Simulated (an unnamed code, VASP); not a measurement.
## Two plane-wave programs on HgTe

```
CELL_PARAMETERS angstrom
4.38791 0.00000 0.00000
-2.19395 3.80004 0.00000
0.00000 0.00000 10.02880
ATOMIC_POSITIONS crystal
Hg 0.35169 0.35169 0.00000
Hg 0.00000 0.64831 0.66667
Hg 0.64831 0.00000 0.33333
Te 0.43811 0.43811 0.50000
Te 0.00000 0.56189 0.16667
Te 0.56189 0.00000 0.83333
```

Alike in both runs: functional PBEsol; dispersion D3(BJ); k mesh 12 × 12 × 4; occupations gaussian, width 0.01 eV; no spin polarisation.

The unnamed code relaxed the structure, and its values are those at the end. VASP's run is a single point on that final structure, the one shown.

```csv
,VASP,unnamed code
version,VASP 6.6.1,unnamed code
potentials or method,"VASP PAW PBE potentials, release 64 (Hg, Te), cutoff 520 eV","scalar-relativistic, plane waves, PAW"
valence electrons in the cell,54,108
```

|  | VASP | unnamed code | unnamed code less VASP |
| --- | --- | --- | --- |
| gap on the k mesh at the Fermi level (eV) | 0.19 | 0.20 | +0.008 |
| least direct gap on the mesh (eV) | 0.65 | 0.66 | +0.009 |
| pressure (GPa) | 0.3 | 0.0 | -0.24 |
| rms of the force components (eV/Å) | 0.015 | 0.001 | -0.0137 |

VASP's potentials were made for PBE, not for PBEsol. VASP's potentials hold 54 valence electrons a cell and the unnamed code's 108, so a difference there can come from the potentials and not from the codes.

Spin-orbit coupling is off throughout.

How long it took:

|  | unnamed code | VASP |
| --- | --- | --- |
| wall time | 230 s | not given |
| run on | 1 thread | 1 core |
| processor | Arm Neoverse V2 | Intel Xeon 6975P-C (Granite Rapids) |
| launch command | `dft run input.yaml --threads 1 --pin off --max-ram 2560MiB --backend cpu --events-out ev --progress --plain --runs-dir out` | `mpirun -np 1 vasp_std > vasp.out` |

Each run was timed once on a shared host, so it is rough. The unnamed code's time covers its whole relaxation, of 3 steps. The unnamed code was a development build.
